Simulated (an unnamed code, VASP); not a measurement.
# Ta: VASP beside the unnamed code

```
Ta
1.0
    -1.62349    1.62349    1.62349
     1.62349   -1.62349    1.62349
     1.62349    1.62349   -1.62349
Ta
1
Cartesian
  0.0000 0.0000 0.0000
```

Alike in both runs: functional LDA; k mesh 8 × 8 × 8; occupations gaussian, width 0.1 eV; no spin polarisation.

The unnamed code relaxed the structure, and its values are those at the end. VASP's run is a single point on that final structure, the one shown.

```csv
,VASP,unnamed code
version,VASP 6.6.1,unnamed code
potentials or method,"VASP PAW LDA potentials, release 64 (Ta_sv_GW), cutoff 500 eV","scalar-relativistic, plane waves, PAW"
valence electrons in the cell,13,13
```

The unnamed code gave:

- gap on the k mesh at the Fermi level (eV): none
- pressure (GPa): 0.0

Question: Estimate VASP's values.

Answer: gap on the k mesh at the Fermi level (eV): none; pressure (GPa): -0.5.

LDA's correlation is that of Perdew and Zunger in VASP and of Perdew and Wang (1992) in the unnamed code. A gap of «none» marks a metal or a gap that the smearing closes.

Neither program's run includes spin-orbit coupling.

Time and hardware:

|  | VASP | unnamed code |
| --- | --- | --- |
| wall time | not given | 1.1 s |
| run on | 1 core | 3 threads |
| processor | Intel Xeon 6975P-C (Granite Rapids) | Intel Xeon at 2.3 GHz |
| launch command | `mpirun -np 1 vasp_std > vasp.out` | `dft run input.yaml --threads 3 --pin off --max-ram 6144MiB --backend cpu --events-out ev --progress --plain --runs-dir out` |

Each run was timed once on a shared host, so it is rough. The unnamed code's time covers its whole relaxation, of 5 steps. The unnamed code was a development build.
